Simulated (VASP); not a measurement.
Wanted: the native input for a VASP 6.6.1 run.

```
Task                   : single point
Functional             : PBE
Potentials or basis    : VASP PAW PBE potentials, release 64 (Ce, O)
Cutoff                 : 600 eV
k mesh                 : 8 × 8 × 8
Occupations            : gaussian, width 0.01 eV
Spin                   : no spin polarisation
Dipole correction      : no
Further INCAR settings : ALGO = Normal; EDIFF = 1e-06; NBANDS = 19
```

The structure of CeO2 lies in POSCAR:

```
CeO2
1.0
    0.0000000000      2.7320154904      2.7320154904
    2.7320154904      0.0000000000      2.7320154904
    2.7320154904      2.7320154904      0.0000000000
Ce O
1 2
Direct
    0.0000000000      0.0000000000      0.0000000000
    0.2500000000      0.2500000000      0.2500000000
    0.7500000000      0.7500000000      0.7500000000
```

These files were run (other wordings do the same):

INCAR

```
ALGO = Normal
EDIFF = 1E-6
ENCUT = 600
GGA = PE
GGA_COMPAT = False
ISIF = 2
ISMEAR = 0
LASPH = True
LCHARG = False
LMAXMIX = 6
LREAL = False
LWAVE = False
NBANDS = 19
NELM = 200
PREC = Accurate
SIGMA = 0.01
```

KPOINTS

```
k-points
0
Gamma
  8 8 8
```

Potentials or basis: VASP PAW PBE potentials, release 64 (Ce, O).

The run is started by

```bash
$ cat potpaw_PBE.64/Ce/POTCAR potpaw_PBE.64/O/POTCAR > POTCAR
$ mpirun -np 1 vasp_std > vasp.out
```

Results of the run:

```json
{
  "Pressure": "-0.1 GPa",
  "Band gap on the k mesh": "1.87 eV (least direct gap 1.97 eV)"
}
```

Caveat: spin-orbit coupling is left out, which moves the levels of the heavy elements.

Wall time 80 s on 1 thread of Intel(R) Xeon(R) Processor (Emerald Rapids), with other jobs on the host, peak memory 0.2 GiB.
